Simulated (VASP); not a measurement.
**CoSbH4: single point with PBE**

Crystal: CoSbH4.

```xyz
6
Lattice="3.5186 0.0000 0.0000 0.0000 3.5186 0.0000 0.0000 0.0000 8.9210" Properties=species:S:1:pos:R:3 pbc="T T T"
Co    1.7593    1.7593    4.4605
Sb    0.0000    0.0000    4.4605
H     2.1316    0.0000    0.0000
H     1.3870    0.0000    0.0000
H     0.0000    2.1316    0.0000
H     0.0000    1.3870    0.0000
```

The cell was built from a structure type or drawn by symmetry, and may not be a known phase.

```yaml
Program: VASP 6.6.1
Task: single point
Functional: PBE
Potentials_or_basis: VASP PAW PBE potentials, release 64 (Co, Sb, H)
Cutoff: 520 eV
k_mesh: 10 × 10 × 4
Occupations: gaussian, width 0.1 eV
Spin: no spin polarisation
```

```json
{"Pressure": "-0.2 GPa", "Largest force": "0.014 eV/Å", "Band gap on the k mesh": "zero (bands 9 and 10 overlap by 0.38 eV)"}
```

Forces on the atoms (eV/Å):
```
Co   0.000  0.000  0.000
Sb   0.000  0.000  0.000
H   -0.014  0.000  0.000
H    0.014  0.000  0.000
H    0.000 -0.014  0.000
H    0.000  0.014  0.000
```

Stress tensor (GPa, compression positive):
```
-0.24  0.00  0.00
 0.00 -0.24  0.00
 0.00  0.00 -0.08
```

Levels at points of the mesh, in eV from the Fermi level:
```tsv
k point	band 6	band 7	band 8	band 9	band 10	band 11	band 12	band 13
(0.00, 0.00, 0.00)	-1.12	-0.42	-0.42	-0.39	1.11	1.11	4.68	4.81
(0.50, 0.00, 0.00)	-2.15	-0.63	-0.40	-0.18	1.47	2.88	5.33	6.25
(0.50, 0.50, 0.00)	-0.83	-0.83	-0.56	-0.19	0.43	0.77	1.28	2.68
(0.00, 0.00, 0.50)	-1.12	-0.42	-0.42	-0.42	1.11	1.11	3.60	5.99
(0.50, 0.00, 0.50)	-2.14	-0.63	-0.40	-0.19	1.49	2.97	5.33	5.96
(0.50, 0.50, 0.50)	-0.83	-0.83	-0.56	-0.18	0.43	0.74	1.28	2.75
```

Wall time 2.7 min on 1 thread of Intel Xeon 8259CL, on a shared host, peak memory 0.32 GiB.

Caveat: spin-orbit coupling is left out, which moves the levels of the heavy elements; the run has no spin polarisation. Spin polarisation is off, so any magnetic state and its effect on volume and gap are missing.
